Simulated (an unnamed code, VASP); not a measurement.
## Two plane-wave programs on CaSe

```
Ca Se
1.0
     0.00000    2.96753    2.96753
     2.96753    0.00000    2.96753
     2.96753    2.96753    0.00000
Ca Se
1 1
Direct
  0.00000 0.00000 0.00000
  0.50000 0.50000 0.50000
```

Alike in both runs: task single point; functional PBE-based screened hybrid with a share of 0.75 of exact exchange and HFSCREEN = 0.2078; k mesh 4 × 4 × 4; no spin polarisation.

```csv
,VASP,unnamed code
version,VASP 6.6.1,unnamed code
potentials or method,"VASP PAW PBE potentials, release 64 (Ca_sv, Se)",plane waves
plane-wave cutoff (eV),520,420
occupations,"gaussian, width 0.01 eV",fixed
valence electrons in the cell,16,26
```

```tsv
	VASP	unnamed code	unnamed code less VASP
gap on the k mesh at the Fermi level (eV)	5.07	5.00	-0.072
pressure (GPa)	-0.8	-0.6	+0.21
```

VASP's potentials were made for PBE, not for PBE-based screened hybrid. VASP's potentials hold 16 valence electrons a cell and the unnamed code's 26, so a difference there can come from the potentials and not from the codes. The unnamed code's warnings: stress exchange threshold loose, stress scf threshold loose.

The k mesh is coarse, so the values compare programs but aren't converged.

How long it took:

- unnamed code: 10 s of wall time on 4 threads of an Arm Neoverse N1, started by `dft run input.yaml --threads 4 --pin off --max-ram 3686MiB --backend cpu --events-out ev --progress --plain --runs-dir out`.

Each time is that of a single run on a host shared with other jobs, which can slow it. A run may also have computed things that aren't shown. The unnamed code was a development build. These times show the scale of the cost.
